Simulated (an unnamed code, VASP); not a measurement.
## Two plane-wave programs on Si7Mo

```xyz
8
Lattice="6.4125 0.0000 0.0000 0.0000 3.6905 2.7221 0.0000 -3.6905 2.7221" Properties=species:S:1:pos:R:3 pbc="T T T"
Si    1.2182   -1.9657    3.3381
Si    5.1943    1.9657    3.3381
Si    1.2182    1.9657    3.3381
Si    5.1943   -1.9657    3.3381
Si    3.2063    0.0000    4.3140
Si    3.2063   -1.1768    1.9838
Si    3.2063    1.1768    1.9838
Mo    0.0000    0.0000    4.5817
```

Alike in both runs: task single point; functional PBE; k mesh 4 × 4 × 4; occupations gaussian, width 0.1 eV; collinear spin.

```csv
,VASP,unnamed code
version,VASP 6.6.1,unnamed code
potentials or method,"VASP PAW PBE potentials, release 64 (Si, Mo_sv)","scalar-relativistic, plane waves, PAW"
plane-wave cutoff (eV),500,420
valence electrons in the cell,42,42
```

VASP gave:

| Item | Value |
| --- | --- |
| gap on the k mesh at the Fermi level (eV) | none |
| pressure (GPa) | -0.1 |
| traceless stress, the component that is largest in VASP (GPa) | 1.66 |
| rms of the force components (eV/Å) | 0.018 |
| net moment per atom (μB) | 0.00 |

Question: Which values does the unnamed code return?

Answer: gap on the k mesh at the Fermi level (eV): none; pressure (GPa): -0.1; traceless stress, the component that is largest in VASP (GPa): 1.70; rms of the force components (eV/Å): 0.018; net moment per atom (μB): 0.00.

Atom by atom the forces differ by 0.003 eV/Å (rms over components). A gap of «none» marks a metal or a gap that the smearing closes. The unnamed code's warnings: seeded moment not kept.

How long it took:

|  | VASP | unnamed code |
| --- | --- | --- |
| wall time | not given | 20 s |
| run on | 1 core | 1 thread |
| processor | virtual AMD Turin | Intel Xeon Platinum 8488C (Sapphire Rapids) |
| launch command | `mpirun -np 1 vasp_std > vasp.out` | `dft run input.yaml --threads 1 --pin off --max-ram 2560MiB --backend cpu --events-out ev --progress --plain --runs-dir out` |

Each run was timed once on a host shared with other jobs, which can slow it. A run may also have computed things that aren't shown. The unnamed code was a development build.
